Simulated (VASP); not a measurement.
GaCuSe2:

```xyz
8
Lattice="-2.8041 2.8041 5.5493 2.8041 -2.8041 5.5493 2.8041 2.8041 -5.5493" Properties=species:S:1:pos:R:3 pbc="T T T"
Ga    0.0000    0.0000    5.5493
Ga    2.8041    0.0000    2.7746
Cu    0.0000    0.0000    0.0000
Cu    0.0000    2.8041    2.7746
Se    1.3816    1.4021    1.3873
Se    1.4021    4.2266   -1.3873
Se    1.4225    1.4021    6.9366
Se    1.4021   -1.4225    4.1620
```

Base run:

```yaml
Program: VASP 6.6.1
Functional: PBE
Potentials_or_basis: VASP PAW PBE potentials, release 64 (Ga_d, Cu, Se)
Cutoff: 520 eV
k_mesh: 6 × 6 × 6
Occupations: gaussian, width 0.01 eV
Spin: no spin polarisation
```

Its results: band gap on the k mesh 0.20 eV; pressure 2.7 GPa.

The run is repeated on the same cell with these changes: functional from PBE to r2SCAN. What comes out?

Band gap on the k mesh 0.56 eV; pressure 0.1 GPa.

Caveats: semilocal functionals underestimate gaps, and a narrow one can read as zero; the PAW data sets were made with another functional, which shifts forces and pressure a little (at least some runs).

Wall-clock times with 8 atoms in the input: PBE single point, 4.6 min; r2SCAN single point, 18 min. They ran on one MPI rank of AMD EPYC 9R45 (Zen 5). Launch command: `mpirun -np 1 vasp_std > vasp.out`. Each time covers all that its run computed. The hosts were shared with other jobs.
